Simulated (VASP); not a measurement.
Bi, 1 atom in the cell. The cell holds a sheet with vacuum, 1 atom: a = 3.301 Å, b = 3.301 Å, c = 23.800 Å, α = 90.00°, β = 90.00°, γ = 120.00°. The cell was generated, and may not be a known phase.

| Quantity | Value |
| --- | --- |
| Program | VASP 6.6.1 |
| Task | single point |
| Functional | PBE |
| Potentials or basis | VASP PAW PBE potentials, release 64 (Bi_d) |
| Cutoff | 400 eV |
| k mesh | 21 × 21 × 1 |
| Occupations | gaussian, width 0.1 eV |
| Spin | no spin polarisation |
| Dipole correction | yes |
| Further INCAR settings | ALGO = Normal; EDIFF = 1e-06; NBANDS = 14; NELMDL = -8 |

Potentials or basis: VASP PAW PBE potentials, release 64 (Bi_d).

The run is started by

```bash
$ cat potpaw_PBE.64/Bi_d/POTCAR > POTCAR
$ mpirun -np 1 vasp_std > vasp.out
```

Hardware: 1 thread of Intel Xeon 8481C, with other jobs on the host.

**Question.** How long does it take, and how much memory?

**Answer.** It took 2.1 min on 1 thread of Intel Xeon 8481C, on a shared host, peak memory 0.32 GiB. Counts: scf iterations 21, k points 48.
